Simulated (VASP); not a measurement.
# H12CO5 in VASP: a series of runs

Runs on H12CO5. Level: PBEsol. Tasks: single point.

Everything below comes from runs of VASP 6.6.1. Logs are shortened: lines on timing, memory, paths and dates and some standing lists are left out, and cuts for length are marked.

### Step 1. The cell of the first run

The cell holds a disordered packing, 18 atoms: a = 5.718 Å, b = 5.718 Å, c = 5.718 Å, α = 90.00°, β = 90.00°, γ = 90.00°.

### Step 2. Single point, PBEsol

The input, INCAR:

```
SYSTEM = H12CO5
ALGO = Normal
EDIFF = 1E-6
ENCUT = 520
GGA = PS
GGA_COMPAT = .FALSE.
ISIF = 2
ISMEAR = -1
LASPH = .TRUE.
LCHARG = .TRUE.
LELF = .TRUE.
LREAL = .FALSE.
LVHAR = .TRUE.
LWAVE = .FALSE.
NBANDS = 38
NELM = 120
PREC = Accurate
SIGMA = 0.02
```

The input, KPOINTS:

```
k-points
0
G
  1 1 1
  0 0 0
```

The input, POSCAR:

```
H12CO5
1.0
    5.7184790000      0.0000000000      0.0000000000
    0.0000000000      5.7184790000      0.0000000000
    0.0000000000      0.0000000000      5.7184790000
O H C
5 12 1
Direct
    0.5174802600      1.1095957509      0.3245268541
    0.5247199474      0.7334642656      0.0651222117
    0.2581980278      0.4607169144      0.2739889401
    0.8807411901      0.4378611865      0.0402904339
    0.9945301889      0.5618102296      0.6022230737
    0.6583393941      1.1989901511      0.2895525191
    0.5235133328      0.9738953313      0.2099509328
    0.4443839000      0.7958235048     -0.0773807161
    0.4148480741      0.6107393242      0.1553385087
    0.3357711028      0.3038570221      0.2784656549
    0.1011982382      0.4353605216      0.1802227480
    0.7540641489      0.5551825931      0.0751423587
    0.9449365819      0.4808621313     -0.1139114090
    0.6579197021      0.6612772382      0.5227613846
    1.1360363481      0.5172004654      0.4871400245
    0.8336132737      0.9016033809      0.6410445855
    0.8961124103      0.8221591790      0.3564409347
    0.8377052709      0.7403367224      0.5271331765
```

Potentials or basis: VASP PAW PBE potentials, release 64 (O, H, C).

The run is started by

```bash
> cat potpaw_PBE.64/O/POTCAR potpaw_PBE.64/H/POTCAR potpaw_PBE.64/C/POTCAR > POTCAR
> mpirun -np 1 vasp_gam > vasp.out
```

OUTCAR:

```text
SYSTEM = H12CO5
   EDIFF = 1E-6
   ENCUT = 520
   GGA = PS
   ISIF = 2
   ISMEAR = -1
   LASPH = .TRUE.
   LREAL = .FALSE.
   NELM = 120
   PREC = Accurate

 ion  position               nearest neighbor table
   1  0.517  0.110  0.325-   6 0.97   7 1.02
   2  0.525  0.733  0.065-   8 1.00   9 1.07
   3  0.258  0.461  0.274-  10 1.00  11 1.06   9 1.41
   4  0.881  0.438  0.040-  13 0.99  12 1.01
   5  0.995  0.562  0.602-  15 1.07  18 1.43
   6  0.658  0.199  0.290-   1 0.97
   7  0.524  0.974  0.210-   1 1.02
   8  0.444  0.796  0.923-   2 1.00
   9  0.415  0.611  0.155-   2 1.07   3 1.41
  10  0.336  0.304  0.278-   3 1.00
  11  0.101  0.435  0.180-   3 1.06
  12  0.754  0.555  0.075-   4 1.01
  13  0.945  0.481  0.886-   4 0.99
  14  0.658  0.661  0.523-  18 1.12
  15  0.136  0.517  0.487-   5 1.07
  16  0.834  0.902  0.641-  18 1.13
  17  0.896  0.822  0.356-  18 1.13
  18  0.838  0.740  0.527-  14 1.12  16 1.13  17 1.13   5 1.43

  LATTYP: Found a simple cubic cell.
 ALAT       =     5.7184790000

  Lattice vectors:

 A1 = (   5.7184790000,   0.0000000000,   0.0000000000)
 A2 = (   0.0000000000,   5.7184790000,   0.0000000000)
 A3 = (   0.0000000000,   0.0000000000,   5.7184790000)

Analysis of symmetry for initial positions (statically):
=====================================================================
 Subroutine PRICEL returns:
 Original cell was already a primitive cell.

 Routine SETGRP: Setting up the symmetry group for a
 simple cubic supercell.

 Subroutine GETGRP returns: Found  1 space group operations
 (whereof  1 operations were pure point group operations)
 out of a pool of 48 trial point group operations.

The static configuration has the point symmetry C_1 .

Analysis of symmetry for dynamics (positions and initial velocities):
=====================================================================
 Subroutine PRICEL returns:
 Original cell was already a primitive cell.

 Routine SETGRP: Setting up the symmetry group for a
 simple cubic supercell.

 Subroutine GETGRP returns: Found  1 space group operations
 (whereof  1 operations were pure point group operations)
 out of a pool of 48 trial point group operations.

The dynamic configuration has the point symmetry C_1 .

 Subroutine INISYM returns: Found  1 space group operations
 (whereof  1 operations are pure point group operations),
 and found     1 'primitive' translations

----------------------------------------------------------------------------------------

                                     Primitive cell

  volume of cell :     187.0000

  direct lattice vectors                    reciprocal lattice vectors
     5.718479000  0.000000000  0.000000000     0.174871675  0.000000000  0.000000000
     0.000000000  5.718479000  0.000000000     0.000000000  0.174871675  0.000000000
     0.000000000  0.000000000  5.718479000     0.000000000  0.000000000  0.174871675

  length of vectors
     5.718479000  5.718479000  5.718479000     0.174871675  0.174871675  0.174871675

  position of ions in fractional coordinates (direct lattice)
     0.517480260  0.109595751  0.324526854
     0.524719947  0.733464266  0.065122212
     0.258198028  0.460716914  0.273988940
     0.880741190  0.437861187  0.040290434
     0.994530189  0.561810230  0.602223074
     0.658339394  0.198990151  0.289552519
     0.523513333  0.973895331  0.209950933
     0.444383900  0.795823505  0.922619284
     0.414848074  0.610739324  0.155338509
     0.335771103  0.303857022  0.278465655
     0.101198238  0.435360522  0.180222748
     0.754064149  0.555182593  0.075142359
     0.944936582  0.480862131  0.886088591
     0.657919702  0.661277238  0.522761385
     0.136036348  0.517200465  0.487140025
     0.833613274  0.901603381  0.641044585
     0.896112410  0.822159179  0.356440935
     0.837705271  0.740336722  0.527133177

  ion indices of the primitive-cell ions
   primitive index   ion index
                 1           1
                 2           2
                 3           3
                 4           4
                 5           5
                 6           6
                 7           7
                 8           8
                 9           9
                10          10
                11          11
                12          12
                13          13
                14          14
                15          15
                16          16
                17          17
                18          18

----------------------------------------------------------------------------------------

 KPOINTS: k-points

Automatic generation of k-mesh.
 Grid dimensions read from file:
 generate k-points for:    1    1    1

 Generating k-lattice:

  Cartesian coordinates                     Fractional coordinates (reciprocal lattice)
     0.174871675  0.000000000  0.000000000     1.000000000  0.000000000  0.000000000
     0.000000000  0.174871675  0.000000000     0.000000000  1.000000000  0.000000000
     0.000000000  0.000000000  0.174871675     0.000000000  0.000000000  1.000000000

  Length of vectors
     0.174871675  0.174871675  0.174871675

  Shift w.r.t. Gamma in fractional coordinates (k-lattice)
     0.000000000  0.000000000  0.000000000

 Subroutine IBZKPT returns following result:
 ===========================================

 Found      1 irreducible k-points:

 Following reciprocal coordinates:
            Coordinates               Weight
  0.000000  0.000000  0.000000      1.000000
   k-points           NKPTS =      1   k-points in BZ     NKDIM =      1   number of bands    NBANDS=     38
   number of dos      NEDOS =    301   number of ions     NIONS =     18
   total plane-waves  NPLWV = 110592
   dimension x,y,z NGX =    48 NGY =   48 NGZ =   48
   dimension x,y,z NGXF=    96 NGYF=   96 NGZF=   96
   ions per type =               5  12   1
   NGX,Y,Z   is equivalent  to a cutoff of  13.95, 13.95, 13.95 a.u.
   NGXF,Y,Z  is equivalent  to a cutoff of  27.91, 27.91, 27.91 a.u.
 SYSTEM =  H12CO5
   PREC   = accura    normal or accurate (medium, high low for compatibility)
   ISTART =      0    job   : 0-new  1-cont  2-samecut
   ICHARG =      2    charge: 1-file 2-atom 10-const
   ISPIN  =      1    spin polarized calculation?
   LNONCOLLINEAR =      F non collinear calculations
   LSORBIT =      F    spin-orbit coupling
   LASPH  =      T    aspherical Exc in radial PAW
   ENCUT  =  520.0 eV  38.22 Ry    6.18 a.u.  10.63 10.63 10.63*2*pi/ulx,y,z
   NELM   =    120;   NELMIN=  2; NELMDL= -5     # of ELM steps
   EDIFF  = 0.1E-05   stopping-criterion for ELM
   LREAL  =      F    real-space projection
   EDIFFG = 0.1E-04   stopping-criterion for IOM
   NSW    =      0    number of steps for IOM
   IBRION =     -1    ionic relax: 0-MD 1-quasi-New 2-CG
   NFREE  =      0    steps in history (QN), initial steepest desc. (CG)
   ISIF   =      2    stress and relaxation
   ISYM   =      2    0-nonsym 1-usesym 2-fastsym
   POTIM  = 0.5000    time-step for ionic-motion
   TEBEG  =    0.0;   TEEND  =   0.0 temperature during run
   PSTRESS=    0.0 pullay stress
   NELECT =      46.0000    total number of electrons
   NUPDOWN=      -1.0000    fix difference up-down
   EMIN   =  10.00;   EMAX   =-10.00  energy-range for DOS
   EFERMI =   0.00;   METHOD = LEGACY
   ISMEAR =    -1;   SIGMA  =   0.02  broadening in eV -4-tet -1-fermi 0-gaus
   EFERMI_NEDOS =   21; number of points for ismear=-14 and -15
   IALGO  =     38    algorithm
   IMIX   =      4    mixing-type and parameters
     AMIX     =   0.40;   BMIX     =  1.00
     AMIX_MAG =   1.60;   BMIX_MAG =  1.00
  volume/ion in A,a.u.               =      10.39        70.11
  Fermi-wavevector in a.u.,A,eV,Ry     =   1.025763  1.938410 14.315903  1.052189
  Thomas-Fermi vector in A             =   2.159620
   LORBIT       =      0    0 simple, 1 ext, 2 COOP (PROOUT), +10 PAW based schemes
   GGA     = PS    functional components
   LHFCALC =     F    Hartree Fock is set to
   AEXX    =    0.0000 exact exchange contribution
   IVDW    =     0    specifies the selected vdW correction
   LEPSILON=     F    determine dielectric tensor
   LRPA    =     F    only Hartree local field effects (RPA)
 non-spin polarized calculation
  energy-cutoff  :      520.00
  volume of cell :      187.00
 maximum number of plane-waves:      2521
 NGX is ok and might be reduce to    42

 number of electron      45.9999998 magnetization

 Free energy of the ion-electron system (eV)
  ---------------------------------------------------
  ext. energy  EPLUGINS =         0.00000000
  ---------------------------------------------------
  free energy    TOTEN  =       -90.07028254 eV

  energy without entropy =      -90.07028254  energy(sigma->0) =      -90.07028254

 E-fermi :  -2.4115     XC(G=0):  -6.5632

 val. band max:       -2.9280598090   @ k =   0.0000   0.0000   0.0000
 cond. band min:       1.4136904104   @ k =   0.0000   0.0000   0.0000
 fundamental gap:      4.3417502194
 Fermi energy:        -2.4115462456

 k-point     1 :       0.0000    0.0000    0.0000
  band No.  band energies     occupation
      1     -22.9417      2.00000
      2     -21.9312      2.00000
      3     -21.7115      2.00000
      4     -21.5078      2.00000
      5     -21.2492      2.00000
      6     -13.2020      2.00000
      7     -10.7991      2.00000
      8     -10.4347      2.00000
      9      -9.9886      2.00000
     10      -9.6722      2.00000
     11      -8.9592      2.00000
     12      -7.5996      2.00000
     13      -7.3946      2.00000
     14      -7.1285      2.00000
     15      -6.8428      2.00000
     16      -6.4311      2.00000
     17      -5.8699      2.00000
     18      -4.7743      2.00000
     19      -4.5293      2.00000
     20      -4.3575      2.00000
     21      -4.0852      2.00000
     22      -3.6445      2.00000
     23      -2.9281      2.00000
     24       1.4137      0.00000
     25       4.6649      0.00000
     26       4.8841      0.00000
     27       5.2366      0.00000
     28       5.4617      0.00000
     29       6.0715      0.00000
     30       6.1141      0.00000
     31       6.5015      0.00000
     32       7.5448      0.00000
     33       7.7631      0.00000
     34       8.2919      0.00000
     35       8.5087      0.00000
 [bands above 35 left out]

------------------------ aborting loop because EDIFF is reached ----------------------------------------

  FORCE on cell =-STRESS in cart. coord.  units (eV):
  Direction    XX          YY          ZZ          XY          YZ          ZX
  --------------------------------------------------------------------------------------
  -------------------------------------------------------------------------------------
  Total       -1.5726926     -1.5147063      0.4995427     -0.4494811      1.1163408      0.3413019
  in kB      -13.4745054    -12.9776908      4.2799786     -3.8510611      9.5645771      2.9242043
  external PRESSURE =      -7.3907392 kB  Pullay stress =       0.0000000 kB

 VOLUME and BASIS-vectors are now :
 -----------------------------------------------------------------------------
  energy-cutoff  :      520.00
  volume of cell :      187.00
      direct lattice vectors                 reciprocal lattice vectors
     5.718479000  0.000000000  0.000000000     0.174871675  0.000000000  0.000000000
     0.000000000  5.718479000  0.000000000     0.000000000  0.174871675  0.000000000
     0.000000000  0.000000000  5.718479000     0.000000000  0.000000000  0.174871675

 POSITION                                       TOTAL-FORCE (eV/Angst)
 -----------------------------------------------------------------------------------
      2.95920      0.62672      1.85580         0.006760     -0.066218     -0.207989
      3.00060      4.19430      0.37240        -0.514491      0.509241     -0.597270
      1.47650      2.63460      1.56680        -0.726390      0.195433     -0.376858
      5.03650      2.50390      0.23040        -0.035935     -0.385069      0.994352
      5.68720      3.21270      3.44380         0.604987      0.246794      0.538798
      3.76470      1.13792      1.65580         0.286945      0.081887     -0.035828
      2.99370      5.56920      1.20060        -0.007628     -0.174054      0.337731
      2.54120      4.55090      5.27598         0.474539     -0.868745      0.791137
      2.37230      3.49250      0.88830        -0.262484      0.643575     -0.503790
      1.92010      1.73760      1.59240         0.723172     -0.815881      0.397800
      0.57870      2.48960      1.03060        -0.049951      0.482234     -0.082012
      4.31210      3.17480      0.42970         0.313469      0.027504     -0.502320
      5.40360      2.74980      5.06708        -0.117102      0.106005     -1.066696
      3.76230      3.78150      2.98940         0.266515      0.481308     -0.274035
      0.77792      2.95760      2.78570        -1.290896      0.739502      0.380811
      4.76700      5.15580      3.66580         0.061959     -0.786836      0.164448
      5.12440      4.70150      2.03830        -0.448216     -0.827066      0.301226
      4.79040      4.23360      3.01440         0.714745      0.410386     -0.259506
 -----------------------------------------------------------------------------------
    total drift:                                0.000276      0.000246      0.000363

  FREE ENERGIE OF THE ION-ELECTRON SYSTEM (eV)
  ---------------------------------------------------
  free  energy   TOTEN  =       -90.0702825366 eV

  energy  without entropy=      -90.0702825366  energy(sigma->0) =      -90.07028254
```

Wall time 30 s (1 thread of Intel Xeon 8481C, shared host); peak memory 0.3 GiB.

What came out:

| Item | Value |
| --- | --- |
| Free energy | -90.0703 eV |
| Pressure | -0.7 GPa |
| Largest force | 1.536 eV/Å |

Forces in eV/Å, atoms in the order of the input:
```
O    0.007 -0.066 -0.208
O   -0.514  0.509 -0.597
O   -0.726  0.195 -0.377
O   -0.036 -0.385  0.994
O    0.605  0.247  0.539
H    0.287  0.082 -0.036
H   -0.008 -0.174  0.338
H    0.475 -0.869  0.791
H   -0.262  0.644 -0.504
H    0.723 -0.816  0.398
H   -0.050  0.482 -0.082
H    0.313  0.028 -0.502
H   -0.117  0.106 -1.067
H    0.267  0.481 -0.274
H   -1.291  0.740  0.381
H    0.062 -0.787  0.164
H   -0.448 -0.827  0.301
C    0.715  0.410 -0.260
```

Levels at points of the mesh, in eV from the Fermi level:
```tsv
k point	band 21	band 22	band 23	band 24	band 25	band 26
(0.00, 0.00, 0.00)	-1.67	-1.23	-0.52	3.83	7.08	7.30
```

Caveat: the k points lie up to 1.10 Å⁻¹ apart, too coarse for converged energies, forces and pressures; the atoms stand as in a frame of molecular dynamics; the PAW data sets were made with another functional, which shifts forces and pressure a little.

### Step 3. Single point, PBEsol

The input, INCAR:

```
ALGO = Normal
EDIFF = 1E-6
ENCUT = 520
GGA = PS
GGA_COMPAT = False
ISIF = 2
ISMEAR = -1
LASPH = True
LCHARG = False
LREAL = False
LWAVE = False
NBANDS = 38
NELM = 120
PREC = Accurate
SIGMA = 0.02
```

The input, KPOINTS:

```
k-points
0
Gamma
  1 1 1
```

The input, POSCAR:

```
H12CO5
1.0
    5.7184790000      0.0000000000      0.0000000000
    0.0000000000      5.7184790000      0.0000000000
    0.0000000000      0.0000000000      5.7184790000
O H C
5 12 1
Direct
    0.4904975606      1.1573007438      0.4809845415
    0.4754760838      0.7987263746      0.1166918686
    0.2054392435      0.4524629714      0.3045390217
    0.8097782645      0.3300003375      0.0262132641
    0.9188107537      0.4415859532      0.6209693172
    0.6606826745      1.1749977573      0.4770674160
    0.4835201808      1.0173684296      0.3815175329
    0.4874547935      0.8854277510     -0.0290986467
    0.3569655498      0.6745499983      0.1246835041
    0.3359284873      0.3540451928      0.3475399665
    0.0952001398      0.3695563103      0.1942649435
    0.6689191304      0.4121900247      0.0659091342
    0.8346625038      0.3634532889     -0.1490781028
    0.6090955305      0.6146214754      0.5796121661
    1.0600895798      0.4333844716      0.5130035452
    0.8549476181      0.8069978048      0.6268100311
    0.7916090975      0.6540725252      0.3607252908
    0.7925534045      0.6473049914      0.5476805983
```

Potentials or basis: VASP PAW PBE potentials, release 64 (O, H, C).

The run is started by

```bash
> cat potpaw_PBE.64/O/POTCAR potpaw_PBE.64/H/POTCAR potpaw_PBE.64/C/POTCAR > POTCAR
> mpirun -np 1 vasp_gam > vasp.out
```

It used 28 s of CPU time on 1 thread of Intel Xeon 8481C, with other jobs on the host.

Results (log left out):

| Item | Value |
| --- | --- |
| Free energy | -89.6671 eV |
| Pressure | 1.7 GPa |
| Largest force | 2.264 eV/Å |

Forces in eV/Å, atoms in the order of the input:
```
O    0.588 -0.381 -0.073
O    0.703  0.398  0.649
O   -1.303  1.018 -1.547
O    0.578 -0.647 -0.222
O   -0.708  0.759  0.044
H    0.348  0.723  0.452
H   -0.658 -0.541 -0.578
H   -0.368 -0.306 -0.133
H   -0.423  0.106 -0.154
H    1.168 -1.438  0.489
H    0.078  0.338  0.129
H   -0.538  0.524  0.326
H    0.428 -0.105  0.670
H   -0.819  0.111  0.744
H    0.057  0.076 -0.074
H    0.314  0.679  0.449
H    0.516  0.357 -1.208
C    0.038 -1.669  0.036
```

Stress tensor (GPa, compression positive):
```
 2.76 -0.92 -1.21
-0.92 -0.15 -0.07
-1.21 -0.07  2.54
```

Levels at points of the mesh, in eV from the Fermi level:
```
           k point  band 19  band 20  band 21  band 22  band 23  band 24  band 25  band 26  band 27  band 28
(0.00, 0.00, 0.00)    -1.93    -1.72    -1.49    -1.18    -0.55     4.00     7.23     7.41     7.75     8.06
```

Caveat: the k points lie up to 1.10 Å⁻¹ apart, too coarse for converged energies, forces and pressures; the PAW data sets were made with another functional, which shifts forces and pressure a little.
